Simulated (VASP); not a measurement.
The system is Ti3Al.

```
CELL_PARAMETERS angstrom
2.92754 0.00000 0.00000
-1.46377 2.53533 0.00000
0.00000 0.00000 9.22636
ATOMIC_POSITIONS crystal
Ti 0.66667 0.33333 0.00000
Ti 0.33333 0.66667 0.75059
Ti 0.33333 0.66667 0.24941
Al 0.66667 0.33333 0.50000
```

| Property | Result |
| --- | --- |
| Program | VASP 6.6.1 |
| Task | relaxation of cell and atoms |
| Functional | LDA |
| Potentials or basis | VASP PAW LDA potentials, release 64 (Ti_sv, Al) |
| Cutoff | 500 eV |
| k mesh | 8 × 8 × 3 |
| Occupations | methfessel-paxton, width 0.02 eV |
| Spin | no spin polarisation |

At the start: pressure -7.2 GPa; volume 17.12 Å³/atom.

Where does the relaxation end?

Over 8 steps the energy falls by 27.0 meV/atom and the volume is 16.04 Å³/atom (-6.3 %); space group P-6m2 (No. 187, to 0.1 Å) before and after.

The path:
```tsv
step	energy change (eV)	largest force (eV/Å)	pressure (GPa)	volume (Å³)
1	0.0000	0.1933	-7.24	68.48
2	-0.0497	0.0234	6.29	61.09
3	-0.1063	0.1218	0.03	64.08
4	-0.1063	0.1193	0.20	63.99
5	-0.1073	0.0653	0.21	64.00
6	-0.1077	0.0087	0.22	64.00
7	-0.1079	0.0023	-0.20	64.23
8	-0.1079	0.0039	-0.10	64.17
```

Final structure:
```
CELL_PARAMETERS angstrom
2.86605 0.00000 0.00000
-1.43303 2.48208 0.00000
0.00000 0.00000 9.02030
ATOMIC_POSITIONS crystal
Ti 0.66667 0.33333 0.00000
Ti 0.33333 0.66667 0.75252
Ti 0.33333 0.66667 0.24748
Al 0.66667 0.33333 0.50000
```

The LDA cell relaxation behind this (4 atoms in its input) took 4 min (wall time) on one MPI rank of Intel Xeon 8481C. Launch command: `mpirun -np 1 vasp_std > vasp.out`. The host was shared, so the time is rough.
